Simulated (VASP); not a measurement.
# Sn2TeAs2 (Immm) in VASP: single point with PBE

Aim: the single point of Sn2TeAs2 with PBE.

Program: VASP 6.6.1. These are calculated values, not measurements. Logs are shortened: lines on timing, memory, paths and dates and some standing lists are left out, and cuts for length are marked.

## Step 1: The cell of the first run

It takes space group Immm (No. 71, orthorhombic). Conventional cell: a = 3.937 Å, b = 7.614 Å, c = 8.750 Å, α = 90.00°, β = 90.00°, γ = 90.00°. Sn (site symmetry mm2) has 6 As at 3.01 to 3.52 Å and 3 Sn at 3.31 to 3.94 Å and 4 Te at 3.36 to 4.15 Å within 4.2 Å. Within 4.2 Å of Te (site symmetry mmm) lie 4 As at 2.98 Å and 8 Sn at 3.36 to 4.15 Å and 2 Te at 3.94 Å. Within 4.0 Å of As (site symmetry m2m) lie 2 Te at 2.98 Å and 6 Sn at 3.01 to 3.52 Å and 3 As at 3.14 to 3.94 Å.

The cell was generated, and may not be a known phase.

## Step 2: Single point, PBE

Contents of INCAR:

```
PREC     = Accurate       # precision mode
ENCUT    = 500            # plane-wave cutoff, eV
EDIFF    = 1E-6           # SCF threshold, eV
ISMEAR   = 0              # smearing method
SIGMA    = 0.2            # smearing width, eV
LREAL    = F              # projectors in reciprocal space
LASPH    = T              # aspherical terms in the spheres
NELM     = 120            # most SCF steps
ALGO     = Normal         # electronic algorithm
ISIF     = 2              # what is computed and relaxed
LWAVE    = F              # write WAVECAR
LCHARG   = F              # write CHGCAR
GGA      = PE             # functional
NBANDS   = 30             # bands
GGA_COMPAT= F
```

Contents of KPOINTS:

```
regular mesh
0
Gamma
  4 4 4
```

Contents of POSCAR:

```
Sn2TeAs2
1.0
   -1.9685459046      3.8068120913      4.3752475373
    1.9685459046     -3.8068120913      4.3752475373
    1.9685459046      3.8068120913     -4.3752475373
Sn Te As
2 1 2
Direct
    0.6889943636      0.1889943636      0.5000000000
    0.3110056364      0.8110056364      0.5000000000
    0.0000000000      0.0000000000      0.0000000000
    0.2937186379      0.5000000000      0.7937186379
    0.7062813621      0.5000000000      0.2062813621
```

Potentials or basis: VASP PAW PBE potentials, release 64 (Sn_d, Te, As).

Started as:

```
$ cat potpaw_PBE.64/Sn_d/POTCAR potpaw_PBE.64/Te/POTCAR potpaw_PBE.64/As/POTCAR > POTCAR
$ mpirun -np 1 vasp_std > vasp.out
```

OUTCAR:

```text
PREC = Accurate
   ENCUT = 500
   EDIFF = 1E-6
   ISMEAR = 0
   LREAL = F
   LASPH = T
   NELM = 120
   ISIF = 2
   GGA = PE

 ion  position               nearest neighbor table
   1  0.689  0.189  0.500-   5 3.01   4 3.01   5 3.01   4 3.01   2 3.31   3 3.36   3 3.36
   2  0.311  0.811  0.500-   5 3.01   4 3.01   5 3.01   4 3.01   1 3.31   3 3.36   3 3.36
   3  0.000  0.000  0.000-   4 2.98   5 2.98   4 2.98   5 2.98   2 3.36   1 3.36   1 3.36   2 3.36

   4  0.294  0.500  0.794-   3 2.98   3 2.98   1 3.01   1 3.01   2 3.01   2 3.01
   5  0.706  0.500  0.206-   3 2.98   3 2.98   2 3.01   1 3.01   1 3.01   2 3.01

  LATTYP: Found a body centered orthorhombic cell.
 ALAT       =     3.9370918092
 B/A-ratio  =     1.9338193142
 C/A-ratio  =     2.2225783646

  Lattice vectors:

 A1 = (  -1.9685459046,   3.8068120913,   4.3752475373)
 A2 = (   1.9685459046,  -3.8068120913,   4.3752475373)
 A3 = (   1.9685459046,   3.8068120913,  -4.3752475373)

Analysis of symmetry for initial positions (statically):
=====================================================================
 Subroutine PRICEL returns:
 Original cell was already a primitive cell.

 Routine SETGRP: Setting up the symmetry group for a
 body centered orthorhombic supercell.

 Subroutine GETGRP returns: Found  8 space group operations
 (whereof  8 operations were pure point group operations)
 out of a pool of  8 trial point group operations.

The static configuration has the point symmetry D_2h.

Analysis of symmetry for dynamics (positions and initial velocities):
=====================================================================
 Subroutine PRICEL returns:
 Original cell was already a primitive cell.

 Routine SETGRP: Setting up the symmetry group for a
 body centered orthorhombic supercell.

 Subroutine GETGRP returns: Found  8 space group operations
 (whereof  8 operations were pure point group operations)
 out of a pool of  8 trial point group operations.

The dynamic configuration has the point symmetry D_2h.

 Subroutine INISYM returns: Found  8 space group operations
 (whereof  8 operations are pure point group operations),
 and found     1 'primitive' translations

----------------------------------------------------------------------------------------

[... 89 lines left out ...]
   ENCUT  =  500.0 eV  36.75 Ry    6.06 a.u.  11.17 11.17 11.17*2*pi/ulx,y,z
   NELM   =    120;   NELMIN=  2; NELMDL= -5     # of ELM steps
   EDIFF  = 0.1E-05   stopping-criterion for ELM
   LREAL  =      F    real-space projection
   EDIFFG = 0.1E-04   stopping-criterion for IOM
   NSW    =      0    number of steps for IOM
   IBRION =     -1    ionic relax: 0-MD 1-quasi-New 2-CG
   NFREE  =      0    steps in history (QN), initial steepest desc. (CG)
   ISIF   =      2    stress and relaxation
   ISYM   =      2    0-nonsym 1-usesym 2-fastsym
   POTIM  = 0.5000    time-step for ionic-motion
   TEBEG  =    0.0;   TEEND  =   0.0 temperature during run
   PSTRESS=    0.0 pullay stress
   NELECT =      44.0000    total number of electrons
   NUPDOWN=      -1.0000    fix difference up-down
   EMIN   =  10.00;   EMAX   =-10.00  energy-range for DOS
   EFERMI =   0.00;   METHOD = LEGACY
   ISMEAR =     0;   SIGMA  =   0.20  broadening in eV -4-tet -1-fermi 0-gaus
   EFERMI_NEDOS =   21; number of points for ismear=-14 and -15
   IALGO  =     38    algorithm
   IMIX   =      4    mixing-type and parameters
     AMIX     =   0.40;   BMIX     =  1.00
     AMIX_MAG =   1.60;   BMIX_MAG =  1.00
  volume/ion in A,a.u.               =      26.23       177.01
  Fermi-wavevector in a.u.,A,eV,Ry     =   1.137547  2.149651 17.606105  1.294012
  Thomas-Fermi vector in A             =   2.274251
   LORBIT       =      0    0 simple, 1 ext, 2 COOP (PROOUT), +10 PAW based schemes
   GGA     = PE    functional components
   LHFCALC =     F    Hartree Fock is set to
   AEXX    =    0.0000 exact exchange contribution
   IVDW    =     0    specifies the selected vdW correction
   LEPSILON=     F    determine dielectric tensor
   LRPA    =     F    only Hartree local field effects (RPA)
 non-spin polarized calculation
 Gauss-broadening in eV      SIGMA  =   0.20
  energy-cutoff  :      500.00
  volume of cell :      131.15
 maximum number of plane-waves:      3348
 NGX is ok and might be reduce to    48

 number of electron      44.0000008 magnetization

 Free energy of the ion-electron system (eV)
  ---------------------------------------------------
  ext. energy  EPLUGINS =         0.00000000
  ---------------------------------------------------
  free energy    TOTEN  =       -19.70479749 eV

  energy without entropy =      -19.65065033  energy(sigma->0) =      -19.67772391

 E-fermi :   6.5372     XC(G=0):  -9.9472

 val. band max:        6.5131689821   @ k =   0.5000   0.5000   0.0000
 cond. band min:       6.5709266200   @ k =   0.2500   0.2500   0.0000
 fundamental gap:      0.0577576378
 Fermi energy:         6.5372206724

 k-point     1 :       0.0000    0.0000    0.0000
  band No.  band energies     occupation
      1     -15.0029      2.00000
      2     -14.9765      2.00000
      3     -14.9637      2.00000
      4     -14.9625      2.00000
      5     -14.9578      2.00000
      6     -14.9494      2.00000
[... 583 lines left out ...]
     29      10.1846      0.00000
     30      10.5174      0.00000

------------------------ aborting loop because EDIFF is reached ----------------------------------------

  FORCE on cell =-STRESS in cart. coord.  units (eV):
  Direction    XX          YY          ZZ          XY          YZ          ZX
  --------------------------------------------------------------------------------------
  -------------------------------------------------------------------------------------
  Total        0.0159779     -0.0539633      0.0825400     -0.0000000      0.0000000      0.0000000
  in kB        0.1951912     -0.6592343      1.0083361     -0.0000000      0.0000000      0.0000000
  external PRESSURE =       0.1814310 kB  Pullay stress =       0.0000000 kB

 VOLUME and BASIS-vectors are now :
 -----------------------------------------------------------------------------
  energy-cutoff  :      500.00
  volume of cell :      131.15
      direct lattice vectors                 reciprocal lattice vectors
    -1.968545905  3.806812091  4.375247537     0.000000000  0.131343494  0.114279248
     1.968545905 -3.806812091  4.375247537     0.253994585  0.000000000  0.114279248
     1.968545905  3.806812091 -4.375247537     0.253994585  0.131343494  0.000000000

 POSITION                                       TOTAL-FORCE (eV/Angst)
 -----------------------------------------------------------------------------------
      0.00000      3.80681      1.65379         0.000000      0.000000      0.056675
      1.96855     -0.00000      2.72145        -0.000000      0.000000     -0.056675
      0.00000      0.00000      0.00000        -0.000000     -0.000000      0.000000
      1.96855      2.23626      0.00000         0.000000     -0.011348      0.000000
      0.00000      1.57055      4.37525        -0.000000      0.011348      0.000000
 -----------------------------------------------------------------------------------
    total drift:                                0.000000      0.000000     -0.000000

  FREE ENERGIE OF THE ION-ELECTRON SYSTEM (eV)
  ---------------------------------------------------
  free  energy   TOTEN  =       -19.7047974903 eV

  energy  without entropy=      -19.6506503309  energy(sigma->0) =      -19.67772391
```

OSZICAR:

```text
N       E                     dE             d eps       ncg     rms          rms(c)
DAV:   1     0.373844289337E+03    0.37384E+03   -0.19863E+04  1100   0.169E+03
DAV:   2     0.297645058299E+02   -0.34408E+03   -0.33358E+03  1094   0.454E+02
DAV:   3    -0.174472696706E+02   -0.47212E+02   -0.45434E+02  1312   0.145E+02
DAV:   4    -0.198379476899E+02   -0.23907E+01   -0.23694E+01  1268   0.334E+01
DAV:   5    -0.199091393985E+02   -0.71192E-01   -0.71164E-01  1516   0.631E+00    0.754E+00
DAV:   6    -0.197018823308E+02    0.20726E+00   -0.51492E-01  1326   0.397E+00    0.442E+00
DAV:   7    -0.197056778983E+02   -0.37956E-02   -0.13316E-01  1262   0.156E+00    0.231E+00
DAV:   8    -0.197049809950E+02    0.69690E-03   -0.11645E-02  1344   0.616E-01    0.321E-01
DAV:   9    -0.197047620105E+02    0.21898E-03   -0.21952E-03  1186   0.235E-01    0.157E-01
DAV:  10    -0.197047939884E+02   -0.31978E-04   -0.29546E-04  1268   0.111E-01    0.790E-02
DAV:  11    -0.197048002089E+02   -0.62206E-05   -0.52596E-05  1204   0.348E-02    0.168E-02
DAV:  12    -0.197047974489E+02    0.27601E-05   -0.12163E-05  1098   0.207E-02    0.899E-03
DAV:  13    -0.197047974903E+02   -0.41396E-07   -0.99681E-07   688   0.688E-03
   1 F= -.19704797E+02 E0= -.19677724E+02  d E =-.541472E-01
```

Run time: 2.3 min. Hardware: 1 thread of Intel Xeon 8481C, shared host; peak memory 0.35 GiB.

Results:

| Property | Result |
| --- | --- |
| Free energy | -19.7048 eV |
| Pressure | 0.0 GPa |
| Largest force | 0.057 eV/Å |
| Band gap on the k mesh | zero (bands 22 and 23 overlap by 0.92 eV) |

Forces in eV/Å, atoms in the order of the input:
```
Sn   0.000  0.000  0.057
Sn   0.000  0.000 -0.057
Te   0.000  0.000  0.000
As   0.000 -0.011  0.000
As   0.000  0.011  0.000
```

Stress tensor (GPa, compression positive):
```
 0.02  0.00  0.00
 0.00 -0.07  0.00
 0.00  0.00  0.10
```

Levels at points of the mesh, in eV from the Fermi level:
| k point | band 18 | band 19 | band 20 | band 21 | band 22 | band 23 | band 24 | band 25 | band 26 | band 27 |
| --- | --- | --- | --- | --- | --- | --- | --- | --- | --- | --- |
| (0.00, 0.00, 0.00) | -2.73 | -2.60 | -2.38 | -0.59 | -0.29 | 0.87 | 0.91 | 1.27 | 1.98 | 3.63 |
| (0.50, 0.00, 0.00) | -1.91 | -1.78 | -1.34 | -1.24 | 0.65 | 1.34 | 1.52 | 1.60 | 3.13 | 3.22 |
| (0.00, 0.50, 0.00) | -3.70 | -2.64 | -1.72 | -1.28 | -0.12 | 0.22 | 0.58 | 0.84 | 2.02 | 3.55 |
| (0.50, 0.50, 0.00) | -3.49 | -2.99 | -2.77 | -1.47 | -0.90 | -0.02 | 0.94 | 1.13 | 2.22 | 3.74 |
| (0.50, 0.50, 0.50) | -1.84 | -1.19 | -1.18 | -0.11 | 0.07 | 0.39 | 1.26 | 1.37 | 2.79 | 2.79 |

Caveat: the k points lie up to 0.44 Å⁻¹ apart, too coarse for converged energies and pressures of a metal; spin-orbit coupling is left out, which moves the levels of the heavy elements.

The gap in the log of VASP goes by the Fermi energy; the results here count the filled bands.